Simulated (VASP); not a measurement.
Set up this calculation in VASP 6.6.1, as the native input.

```
Task                   : single point
Functional             : PBE
Potentials or basis    : VASP PAW PBE potentials, release 64 (Rb_sv, Y_sv, N)
Cutoff                 : 600 eV
k mesh                 : 3 × 3 × 4
Occupations            : gaussian, width 0.1 eV
Spin                   : collinear spin, ferromagnetic start
Starting moments       : [0.0, 0.0, 0.0, 0.0, 1.0, 1.0] μB
Dipole correction      : no
Further INCAR settings : ALGO = Normal; EDIFF = 1e-06; NBANDS = 37
```

The structure of Rb3YN2 lies in POSCAR:

```
Rb3YN2
1.0
    7.0411937100      0.0000000000      0.0000000000
   -3.5205968500      6.0978526200      0.0000000000
    0.0000000000      0.0000000000      3.8270120600
Rb Y N
3 1 2
Direct
    0.5000000000      0.0000000000      0.5000000000
    0.5000000000      0.5000000000      0.5000000000
    0.0000000000      0.5000000000      0.5000000000
    0.0000000000      0.0000000000      0.0000000000
    0.3333333300      0.6666666700      0.0000000000
    0.6666666700      0.3333333300      0.0000000000
```

The cell was generated, and may not be a known phase.

One way to write it, as run:

INCAR

```
SYSTEM = Rb3YN2
  ALGO = Normal
  EDIFF = 1E-6
  ENCUT = 600
  GGA = PE
  GGA_COMPAT = .False.
  ISIF = 2
  ISMEAR = 0
  ISPIN = 2
  LASPH = .True.
  LCHARG = .True.
  LELF = .True.
  LMAXMIX = 4
  LORBIT = 11
  LREAL = .False.
  LVHAR = .True.
  LWAVE = .False.
  MAGMOM = 0 0 0 0 1 1
  NBANDS = 37
  NELM = 200
  PREC = Accurate
  SIGMA = 0.1
```

KPOINTS

```
k-points
0
Gamma
  3 3 4
  0 0 0
```

Potentials or basis: VASP PAW PBE potentials, release 64 (Rb_sv, Y_sv, N).

Launch:

```bash
$ cat potpaw_PBE.64/Rb_sv/POTCAR potpaw_PBE.64/Y_sv/POTCAR potpaw_PBE.64/N/POTCAR > POTCAR
$ mpirun -np 1 vasp_std > vasp.out
```

It gave:

```yaml
Pressure: 3.1 GPa
Band_gap_on_the_k_mesh: zero (filled and empty bands overlap)
Net_moment: 2.04 μB per cell
Site_moments: Rb +0.03; Y -0.33; N +0.87 μB
Valence_electrons_inside_the_program's_atomic_spheres: Rb 7.35; Y 9.09; N 3.44
```

Caveat: the k points lie up to 0.41 Å⁻¹ apart, too coarse for converged energies and pressures of a metal.

Run time: 4.3 min on 1 thread of Intel(R) Xeon(R) Processor (Emerald Rapids), on a shared host, peak memory 0.46 GiB.
